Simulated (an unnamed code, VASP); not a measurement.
# One calculation of Si3N, two programs

```
CELL_PARAMETERS angstrom
3.83334 0.00000 0.00000
0.00000 5.42117 0.00000
0.00000 0.00000 22.48776
ATOMIC_POSITIONS crystal
Si 0.50000 0.00000 0.17787
Si 0.00000 0.25000 0.17787
Si 0.00000 0.50388 0.26087
Si 0.50000 0.74612 0.26087
Si 0.50000 0.00860 0.34186
Si 0.00000 0.24140 0.34186
N 0.00000 0.50860 0.47972
N 0.00000 0.50860 0.52863
```

Alike in both runs: task single point; functional PBE; dispersion D3(BJ); k mesh 7 × 5 × 1; occupations gaussian, width 0.05 eV; no spin polarisation.

|  | VASP | unnamed code |
| --- | --- | --- |
| version | VASP 6.6.1 | unnamed code |
| potentials or method | VASP PAW PBE potentials, release 64 (Si, N_h) | scalar-relativistic, plane waves, PAW |
| plane-wave cutoff (eV) | 1000 | 420 |
| valence electrons in the cell | 34 | 34 |

```tsv
	VASP	unnamed code	unnamed code less VASP
gap on the k mesh at the Fermi level (eV)	none	none	-
rms of the force components (eV/Å)	0.205	0.192	-0.0136
```

Atom by atom the forces differ by 0.023 eV/Å (rms over components). A gap of «none» marks a metal or a gap that the smearing closes.

Run times:

- unnamed code: 13 s of wall time on 1 thread of an Arm Neoverse V2, started by `dft run input.yaml --threads 1 --pin off --max-ram 3072MiB --backend cpu --events-out ev --progress --plain --runs-dir out`.

Each run was timed once on a host shared with other jobs, which can slow it. A run may also have computed things that aren't shown. The unnamed code was a development build. These times show the scale of the cost.
